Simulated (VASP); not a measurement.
## Zn3Se4: single point with PBE

Zn3Se4:

```
Se Zn
1.0
     0.00000    5.73286    5.73286
     5.73286    0.00000    5.73286
     2.86643    2.86643    0.00000
Se Zn
4 3
Direct
  0.37225 0.37765 0.75010
  0.37498 0.87498 0.75004
  0.87299 0.37299 0.75402
  0.87765 0.87225 0.75010
  0.99273 0.00526 0.00202
  0.50414 0.00414 0.99171
  0.50526 0.49273 0.00202
```

This cell differs from its parent crystal: atoms taken out, then relaxed in part.

```yaml
Program: VASP 6.6.1
Task: single point
Functional: PBE
Potentials_or_basis: VASP PAW PBE potentials, release 64 (Se, Zn)
Cutoff: 400 eV
k_mesh: 4 × 4 × 4
Occupations: gaussian, width 0.05 eV
Spin: no spin polarisation
```

```yaml
Pressure: -2.0 GPa
Largest_force: 0.040 eV/Å
Band_gap_on_the_k_mesh: zero (bands 30 and 31 overlap by 0.72 eV)
```

Forces on the atoms (eV/Å):
```
Se   0.020 -0.020  0.001
Se   0.000  0.000 -0.022
Se   0.000  0.000  0.040
Se  -0.020  0.020  0.001
Zn  -0.006  0.006 -0.008
Zn   0.000  0.000 -0.004
Zn   0.006 -0.006 -0.008
```

Stress tensor (GPa, compression positive):
```
-2.21  0.00  0.00
 0.00 -2.21  0.00
 0.00  0.00 -1.67
```

Levels at points of the mesh, in eV from the Fermi level:
```csv
k point,band 26,band 27,band 28,band 29,band 30,band 31,band 32,band 33,band 34,band 35
"(0.00, 0.00, 0.00)",-0.31,-0.26,-0.11,0.46,0.48,0.52,1.95,3.09,3.55,3.93
"(0.50, 0.00, 0.00)",-0.84,-0.80,-0.14,-0.12,0.26,0.38,3.05,3.79,4.13,5.85
"(0.50, 0.50, 0.00)",-0.88,-0.87,-0.70,-0.53,-0.16,0.26,4.19,4.33,4.40,4.54
"(0.00, 0.00, 0.50)",-1.41,-1.21,-0.51,-0.26,0.02,0.03,2.94,3.37,4.02,4.02
"(0.50, 0.00, 0.50)",-1.70,-1.17,-1.16,-0.82,-0.71,-0.22,4.09,4.16,4.79,5.91
"(0.50, 0.50, 0.50)",-1.84,-1.55,-1.19,-1.04,-0.55,0.01,4.40,5.16,5.83,6.01
```

Run time: 77 s on 1 thread of AMD EPYC 9R45 96-Core Processor (Zen 5), on a shared host, peak memory 0.27 GiB.

Caveat: the k points lie up to 0.39 Å⁻¹ apart, too coarse for converged energies and pressures of a metal; the cell differs from its parent crystal (atoms taken out, then relaxed in part); semilocal functionals underestimate gaps, and a narrow one can read as zero.
